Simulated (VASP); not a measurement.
Runs of VASP 6.6.1 on Zr. The structure is that of space group P6/mmm (No. 191), or close to it. The cells are those of the table. This isn't the form of Zr at room conditions, which is hcp.

| cell | k mesh | gap on the mesh (eV) | pressure (GPa) |
| --- | --- | --- | --- |
| a = 5.156, b = 5.156, c = 3.210 Å, angles 90.0, 90.0, 120.0°, 3 atoms | 8 × 8 × 11 | none | -3.3 |
| a = 5.089, b = 5.089, c = 3.168 Å, angles 90.0, 90.0, 120.0°, 3 atoms | 10 × 10 × 13 | none | 0.0 |
| a = 5.020, b = 5.020, c = 3.125 Å, angles 90.0, 90.0, 120.0°, 3 atoms | 8 × 8 × 11 | none | (b) |
| a = 4.949, b = 4.949, c = 3.081 Å, angles 90.0, 90.0, 120.0°, 3 atoms | 8 × 8 × 11 | none | (a) |
| a = 5.089, b = 5.089, c = 3.168 Å, angles 90.0, 90.0, 120.0°, 3 atoms | 8 × 8 × 11 | none | 0.0 |
| a = 5.221, b = 5.221, c = 3.250 Å, angles 90.0, 90.0, 120.0°, 3 atoms | 8 × 8 × 11 | none | -6.1 |
| a = 5.089, b = 5.089, c = 3.168 Å, angles 90.0, 90.0, 120.0°, 3 atoms | 7 × 7 × 10 | none | 0.0 |
| a = 4.877, b = 4.877, c = 3.036 Å, angles 90.0, 90.0, 120.0°, 3 atoms | 8 × 8 × 11 | none | 14.4 |
| a = 5.285, b = 5.285, c = 3.290 Å, angles 90.0, 90.0, 120.0°, 3 atoms | 8 × 8 × 11 | none | -8.4 |

Alike in all rows: task single point; level RPBE; potentials or basis VASP PAW PBE potentials, release 64 (Zr_sv); no spin polarisation; cutoff (eV) 520; smearing fermi-dirac 0.1 eV.

Problem. Estimate the missing entries.

Solution. (a) 8.7; (b) 4.0.

Caveats: the PAW data sets were made with another functional, which shifts forces and pressure a little; the cell stands under tension (at least some runs); the cell stands under pressure (at least some runs).

A k mesh can miss the band edges, and the runs leave out spin-orbit coupling on Zr.

A gap of «none» marks levels without a gap at the run's occupations.

Run times: 8 timed runs behind this (RPBE single point; inputs of 3 atoms) took 62 s to 2.1 min of wall time each (median 81 s), on one MPI rank of Intel Xeon 8481C. Launch command: `mpirun -np 1 vasp_std > vasp.out`. The hosts were shared with other jobs.
